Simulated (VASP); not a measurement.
# Tl (P1) in VASP: single point with PBE

Aim: the single point of Tl with PBE.

All numbers are computed with VASP 6.6.1; they aren't measurements. Logs are shortened: lines on timing, memory, paths and dates and some standing lists are left out, and cuts for length are marked.

## (1) The cell of the first run

The typed cell holds 7 atoms: a = 9.655 Å, b = 4.875 Å, c = 4.935 Å, α = 91.35°, β = 90.56°, γ = 89.96°.

## (2) Single point, PBE

Input file INCAR:

```
PREC = Accurate ; ENCUT = 400
EDIFF = 1E-6 ; ISMEAR = -1
SIGMA = 0.1 ; LREAL = False
LASPH = True ; NELM = 120
ALGO = Normal ; ISIF = 2
LWAVE = False ; LCHARG = False
GGA = PE ; NBANDS = 54
GGA_COMPAT = False
```

Input file KPOINTS:

```
regular mesh
0
Gamma
  2 3 3
```

Input file POSCAR:

```
Tl
1.0
    9.6546690000      0.0031340000     -0.0475170000
    0.0015670000      4.8749340000     -0.0576520000
   -0.0237590000     -0.0576520000      4.9344230000
Tl
7
Direct
    0.5042792802      0.5210963979      0.5157662989
    0.2628280024      1.0038552568      0.5225980954
    0.7591244520      0.9946021740      0.4784231350
    0.2447243540      0.4946299631      0.0280196841
    0.7553829066      0.5019573702      0.0428679049
    0.0026800228      0.0115775631      0.9796235175
    0.5108169143      0.0001641022      0.9646653617
```

Potentials or basis: VASP PAW PBE potentials, release 64 (Tl_d).

Launch:

```bash
$ cat potpaw_PBE.64/Tl_d/POTCAR > POTCAR
$ mpirun -np 1 vasp_std > vasp.out
```

OUTCAR:

```text
PREC = Accurate
   ENCUT = 400
   EDIFF = 1E-6
   ISMEAR = -1
   LREAL = False
   LASPH = True
   NELM = 120
   ISIF = 2
   GGA = PE

 ion  position               nearest neighbor table
   1  0.504  0.521  0.516-   7 3.18   2 3.31   5 3.38   3 3.38   7 3.41   2 3.44   4 3.46   5 3.54
                             3 3.56   4 3.58   7 3.63   7 3.68
   2  0.263  0.004  0.523-   7 3.22   1 3.31   6 3.39   4 3.42   1 3.44   4 3.44   4 3.46   4 3.57
                             6 3.66   7 3.67
   3  0.759  0.995  0.478-   5 3.19   5 3.31   1 3.38   6 3.40   7 3.41   6 3.42   7 3.47   1 3.56
                             5 3.68   5 3.72
   4  0.245  0.495  0.028-   6 3.32   2 3.42   2 3.44   6 3.45   1 3.46   2 3.46   7 3.53   2 3.57
                             1 3.58   7 3.58
   5  0.755  0.502  0.043-   3 3.19   3 3.31   1 3.38   6 3.39   7 3.41   7 3.41   6 3.47   1 3.54
                             3 3.68   3 3.72
   6  0.003  0.012  0.980-   4 3.32   5 3.39   2 3.39   3 3.40   3 3.42   4 3.45   5 3.47   2 3.66

   7  0.511  0.000  0.965-   1 3.18   2 3.22   3 3.41   1 3.41   5 3.41   5 3.41   3 3.47   4 3.53
                             4 3.58   1 3.63   2 3.67   1 3.68

  LATTYP: Found a triclinic cell.
 ALAT       =     4.9348169759
 B/A-ratio  =     0.9879343380
 C/A-ratio  =     1.9564629218
 COS(alpha) =     0.0007041968
 COS(beta)  =     0.0097395067
 COS(gamma) =     0.0235078726

  Lattice vectors:

 A1 = (   0.0237590000,   0.0576520000,  -4.9344230000)
 A2 = (   0.0015670000,   4.8749340000,  -0.0576520000)
 A3 = (   9.6546690000,   0.0031340000,  -0.0475170000)

Analysis of symmetry for initial positions (statically):
=====================================================================
 Subroutine PRICEL returns:
 Original cell was already a primitive cell.

 Routine SETGRP: Setting up the symmetry group for a
 triclinic supercell.

 Subroutine GETGRP returns: Found  1 space group operations
 (whereof  1 operations were pure point group operations)
 out of a pool of  2 trial point group operations.

The static configuration has the point symmetry C_1 .

Analysis of symmetry for dynamics (positions and initial velocities):
=====================================================================
 Subroutine PRICEL returns:
 Original cell was already a primitive cell.

 Routine SETGRP: Setting up the symmetry group for a
 triclinic supercell.

 Subroutine GETGRP returns: Found  1 space group operations
 (whereof  1 operations were pure point group operations)
 out of a pool of  2 trial point group operations.

The dynamic configuration has the point symmetry C_1 .

 Subroutine INISYM returns: Found  1 space group operations
 (whereof  1 operations are pure point group operations),
 and found     1 'primitive' translations

----------------------------------------------------------------------------------------

                                     Primitive cell

  volume of cell :     232.2053

  direct lattice vectors                    reciprocal lattice vectors
     9.654669000  0.003134000 -0.047517000     0.103579291 -0.000027400  0.000498409
     0.001567000  4.874934000 -0.057652000    -0.000054801  0.205159344  0.002396743
    -0.023759000 -0.057652000  4.934423000     0.000996797  0.002396743  0.202690742

  length of vectors
     9.654786439  4.875275142  4.934816976     0.103580494  0.205173351  0.202707363

  position of ions in fractional coordinates (direct lattice)
     0.504279280  0.521096398  0.515766299
     0.262828002  0.003855257  0.522598095
     0.759124452  0.994602174  0.478423135
     0.244724354  0.494629963  0.028019684
     0.755382907  0.501957370  0.042867905
     0.002680023  0.011577563  0.979623518
     0.510816914  0.000164102  0.964665362

  ion indices of the primitive-cell ions
   primitive index   ion index
                 1           1
                 2           2
                 3           3
                 4           4
                 5           5
                 6           6
                 7           7

----------------------------------------------------------------------------------------

 KPOINTS: regular mesh

Automatic generation of k-mesh.
 Grid dimensions read from file:
 generate k-points for:    2    3    3

 Generating k-lattice:

  Cartesian coordinates                     Fractional coordinates (reciprocal lattice)
     0.051789645 -0.000013700  0.000249204     0.500000000 -0.000000000  0.000000000
    -0.000018267  0.068386448  0.000798914    -0.000000000  0.333333333 -0.000000000
     0.000332266  0.000798914  0.067563581    -0.000000000  0.000000000  0.333333333

  Length of vectors
     0.051790247  0.068391117  0.067569121

  Shift w.r.t. Gamma in fractional coordinates (k-lattice)
     0.000000000  0.000000000  0.000000000

 Subroutine IBZKPT returns following result:
 ===========================================

 Found     10 irreducible k-points:

 Following reciprocal coordinates:
            Coordinates               Weight
  0.000000  0.000000  0.000000      1.000000
  0.500000  0.000000 -0.000000      1.000000
  0.000000  0.333333  0.000000      2.000000
  0.500000  0.333333  0.000000      2.000000
 -0.000000  0.000000  0.333333      2.000000
  0.500000  0.000000  0.333333      2.000000
 -0.000000  0.333333  0.333333      2.000000
  0.500000  0.333333  0.333333      2.000000
 -0.000000 -0.333333  0.333333      2.000000
  0.500000 -0.333333  0.333333      2.000000
   k-points           NKPTS =     10   k-points in BZ     NKDIM =     10   number of bands    NBANDS=     54
   number of dos      NEDOS =    301   number of ions     NIONS =      7
   total plane-waves  NPLWV =  65536
   dimension x,y,z NGX =    64 NGY =   32 NGZ =   32
   dimension x,y,z NGXF=   128 NGYF=   64 NGZF=   64
   ions per type =               7
   NGX,Y,Z   is equivalent  to a cutoff of  11.02, 10.91, 10.78 a.u.
   NGXF,Y,Z  is equivalent  to a cutoff of  22.04, 21.82, 21.56 a.u.
 SYSTEM =  unknown system
   PREC   = accura    normal or accurate (medium, high low for compatibility)
   ISTART =      0    job   : 0-new  1-cont  2-samecut
   ICHARG =      2    charge: 1-file 2-atom 10-const
   ISPIN  =      1    spin polarized calculation?
   LNONCOLLINEAR =      F non collinear calculations
   LSORBIT =      F    spin-orbit coupling
   LASPH  =      T    aspherical Exc in radial PAW
   ENCUT  =  400.0 eV  29.40 Ry    5.42 a.u.  15.74  7.95  8.05*2*pi/ulx,y,z
   NELM   =    120;   NELMIN=  2; NELMDL= -5     # of ELM steps
   EDIFF  = 0.1E-05   stopping-criterion for ELM
   LREAL  =      F    real-space projection
   EDIFFG = 0.1E-04   stopping-criterion for IOM
   NSW    =      0    number of steps for IOM
   IBRION =     -1    ionic relax: 0-MD 1-quasi-New 2-CG
   NFREE  =      0    steps in history (QN), initial steepest desc. (CG)
   ISIF   =      2    stress and relaxation
   ISYM   =      2    0-nonsym 1-usesym 2-fastsym
   POTIM  = 0.5000    time-step for ionic-motion
   TEBEG  =    0.0;   TEEND  =   0.0 temperature during run
   PSTRESS=    0.0 pullay stress
   NELECT =      91.0000    total number of electrons
   NUPDOWN=      -1.0000    fix difference up-down
   EMIN   =  10.00;   EMAX   =-10.00  energy-range for DOS
   EFERMI =   0.00;   METHOD = LEGACY
   ISMEAR =    -1;   SIGMA  =   0.10  broadening in eV -4-tet -1-fermi 0-gaus
   EFERMI_NEDOS =   21; number of points for ismear=-14 and -15
   IALGO  =     38    algorithm
   IMIX   =      4    mixing-type and parameters
     AMIX     =   0.40;   BMIX     =  1.00
     AMIX_MAG =   1.60;   BMIX_MAG =  1.00
  volume/ion in A,a.u.               =      33.17       223.86
  Fermi-wavevector in a.u.,A,eV,Ry     =   1.198021  2.263932 19.527833  1.435255
  Thomas-Fermi vector in A             =   2.333921
   LORBIT       =      0    0 simple, 1 ext, 2 COOP (PROOUT), +10 PAW based schemes
   GGA     = PE    functional components
   LHFCALC =     F    Hartree Fock is set to
   AEXX    =    0.0000 exact exchange contribution
   IVDW    =     0    specifies the selected vdW correction
   LEPSILON=     F    determine dielectric tensor
   LRPA    =     F    only Hartree local field effects (RPA)
 non-spin polarized calculation
  energy-cutoff  :      400.00
  volume of cell :      232.21
 maximum number of plane-waves:      4236
 NGX is ok and might be reduce to    64

 number of electron      90.9999986 magnetization

 Free energy of the ion-electron system (eV)
  ---------------------------------------------------
  ext. energy  EPLUGINS =         0.00000000
  ---------------------------------------------------
  free energy    TOTEN  =       -15.05591846 eV

  energy without entropy =      -14.96530165  energy(sigma->0) =      -15.01061005

 E-fermi :   5.2418     XC(G=0):  -9.3479

 val. band max:        5.0538813057   @ k =   0.5000   0.0000   0.3333
 cond. band min:       5.3399158361   @ k =   0.5000   0.3333   0.0000
 fundamental gap:      0.2860345304
 Fermi energy:         5.2417855254

 k-point     1 :       0.0000    0.0000    0.0000
  band No.  band energies     occupation
      1      -6.7500      2.00000
      2      -6.7409      2.00000
      3      -6.7377      2.00000
      4      -6.7119      2.00000
      5      -6.6553      2.00000
      6      -6.5908      2.00000
[... 46 lines left out ...]
     53       9.2580      0.00000
     54       9.5420      0.00000

 k-point     2 :       0.5000    0.0000   -0.0000
  band No.  band energies     occupation
      1      -6.7340      2.00000
      2      -6.6970      2.00000
      3      -6.6764      2.00000
      4      -6.6595      2.00000
      5      -6.6434      2.00000
      6      -6.6362      2.00000
[... 46 lines left out ...]
     53       8.3311      0.00000
     54       8.7604      0.00000
[... 397 lines left out ...]
     53       8.9832      0.00000
     54      10.2224      0.00000

 k-point    10 :       0.5000   -0.3333    0.3333
  band No.  band energies     occupation
      1      -6.6573      2.00000
      2      -6.6222      2.00000
      3      -6.6031      2.00000
      4      -6.5749      2.00000
      5      -6.5621      2.00000
      6      -6.5465      2.00000
[... 46 lines left out ...]
     53       9.5136      0.00000
     54       9.8694      0.00000

------------------------ aborting loop because EDIFF is reached ----------------------------------------

  FORCE on cell =-STRESS in cart. coord.  units (eV):
  Direction    XX          YY          ZZ          XY          YZ          ZX
  --------------------------------------------------------------------------------------
  -------------------------------------------------------------------------------------
  Total        0.1230795      1.5630688      1.1928867      0.0907619      1.0851924     -0.0647691
  in kB        0.8492274     10.7849095      8.2307155      0.6262420      7.4876432     -0.4468956
  external PRESSURE =       6.6216175 kB  Pullay stress =       0.0000000 kB

 VOLUME and BASIS-vectors are now :
 -----------------------------------------------------------------------------
  energy-cutoff  :      400.00
  volume of cell :      232.21
      direct lattice vectors                 reciprocal lattice vectors
     9.654669000  0.003134000 -0.047517000     0.103579291 -0.000027400  0.000498409
     0.001567000  4.874934000 -0.057652000    -0.000054801  0.205159344  0.002396743
    -0.023759000 -0.057652000  4.934423000     0.000996797  0.002396743  0.202690742

 POSITION                                       TOTAL-FORCE (eV/Angst)
 -----------------------------------------------------------------------------------
      4.85721      2.51216      2.49100         0.063142     -0.313184     -0.221782
      2.52511     -0.01051      2.56601        -0.231374      0.015140     -0.261579
      7.31929      4.82342      2.26733         0.009475      0.152419      0.335240
      2.36284      2.41044      0.09812         0.031308      0.132044     -0.034076
      7.29274      2.44691      0.14670         0.160605     -0.079104     -0.386668
      0.00262     -0.00003      4.83308        -0.060447     -0.079236      0.036664
      4.90885     -0.05321      4.73578         0.027291      0.171921      0.532201
 -----------------------------------------------------------------------------------
    total drift:                               -0.000328      0.000078     -0.002036

  FREE ENERGIE OF THE ION-ELECTRON SYSTEM (eV)
  ---------------------------------------------------
  free  energy   TOTEN  =       -15.0559184628 eV

  energy  without entropy=      -14.9653016467  energy(sigma->0) =      -15.01061005
```

Run time: 75 s. Hardware: 1 thread of Intel Xeon 8481C, shared host; peak memory 0.26 GiB.

What came out:

```
Free energy            : -15.0559 eV
Pressure               : 0.7 GPa
Largest force          : 0.560 eV/Å
Band gap on the k mesh : zero (an odd number of electrons rules out a gap without spin polarisation)
```

Forces in eV/Å, atoms in the order of the input:
```
Tl   0.063 -0.313 -0.222
Tl  -0.231  0.015 -0.262
Tl   0.009  0.152  0.335
Tl   0.031  0.132 -0.034
Tl   0.161 -0.079 -0.387
Tl  -0.060 -0.079  0.037
Tl   0.027  0.172  0.532
```

Stress tensor (GPa, compression positive):
```
 0.08  0.06 -0.04
 0.06  1.08  0.75
-0.04  0.75  0.82
```

Caveat: the k points lie up to 0.43 Å⁻¹ apart, too coarse for converged energies and pressures of a metal; spin-orbit coupling is left out, which moves the levels of the heavy elements.

The gap in the log of VASP goes by the Fermi energy; the results here count the filled bands.